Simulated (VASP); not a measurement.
Write the native input for VASP 6.6.1 that does the following.

```yaml
Task: single point
Functional: PBE
Potentials_or_basis: VASP PAW PBE potentials, release 64 (Li_sv, F)
Cutoff: 750 eV
k_mesh: 10 × 10 × 10
Occupations: gaussian, width 0.02 eV
Spin: no spin polarisation
Dipole_correction: no
Further_INCAR_settings: ALGO = Normal; EDIFF = 1e-06; NBANDS = 12
```

The structure of LiF lies in POSCAR:

```
LiF
1.0
    0.0000000000      2.0931096241      2.0931096241
    2.0931096241      0.0000000000      2.0931096241
    2.0931096241      2.0931096241      0.0000000000
Li F
1 1
Direct
    0.0000000000      0.0000000000      0.0000000000
    0.5000000000      0.5000000000      0.5000000000
```

These files were run (other wordings do the same):

INCAR

```
SYSTEM = LiF
PREC = Accurate ; ENCUT = 750
EDIFF = 1E-6 ; ISMEAR = 0
SIGMA = 0.02 ; LREAL = .False.
LASPH = .True. ; NELM = 120
ALGO = Normal ; ISIF = 2
LWAVE = .False. ; LCHARG = .False.
GGA = PE ; NBANDS = 12
GGA_COMPAT = .False.
```

KPOINTS

```
regular mesh
0
Gamma
  10 10 10
  0 0 0
```

Potentials or basis: VASP PAW PBE potentials, release 64 (Li_sv, F).

The run is started by

```bash
$ cat potpaw_PBE.64/Li_sv/POTCAR potpaw_PBE.64/F/POTCAR > POTCAR
$ mpirun -np 1 vasp_std > vasp.out
```

It gave:

```
Pressure               : -5.4 GPa
Band gap on the k mesh : 8.12 eV
```

Caveat: the cell stands under tension.

Run time: 13 s on 1 thread of Intel Xeon 8481C (shared host), peak memory 0.15 GiB.
